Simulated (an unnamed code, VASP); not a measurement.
## One calculation of Mo5W, two programs

```
CELL_PARAMETERS angstrom
3.16467 0.00000 0.00000
0.00000 3.16467 0.00000
0.00000 0.00000 9.49673
ATOMIC_POSITIONS crystal
Mo 0.00000 0.00000 0.66608
Mo 0.50000 0.50000 0.83290
Mo 0.50000 0.50000 0.16710
Mo 0.00000 0.00000 0.33392
Mo 0.50000 0.50000 0.50000
W 0.00000 0.00000 0.00000
```

Alike in both runs: functional PBE; k mesh 12 × 12 × 4; occupations fermi-dirac, width 0.15 eV; no spin polarisation.

The unnamed code relaxed the structure, and its values are those at the end. VASP's run is a single point on that final structure, the one shown.

```csv
,VASP,unnamed code
version,VASP 6.6.1,unnamed code
potentials or method,"VASP PAW PBE potentials, release 64 (Mo_sv, W_sv)","scalar-relativistic, plane waves, PAW"
plane-wave cutoff (eV),520,420
valence electrons in the cell,84,84
```

```csv
,VASP,unnamed code,unnamed code less VASP
gap on the k mesh at the Fermi level (eV),none,none,-
pressure (GPa),0.5,0.0,-0.50
```

A gap of «none» marks a metal or a gap that the smearing closes.

Spin-orbit coupling is off throughout.

Cost of the runs:

- unnamed code: 170 s of wall time on 1 thread of an Intel Xeon at 2.5 GHz (Skylake/Cascade Lake), started by `dft run input.yaml --threads 1 --pin off --max-ram 2560MiB --backend cpu --events-out ev --progress --plain --runs-dir out`.

Each time is that of a single run on a shared host, so it is rough. The unnamed code's time covers its whole relaxation, of 4 steps. The unnamed code was a development build.
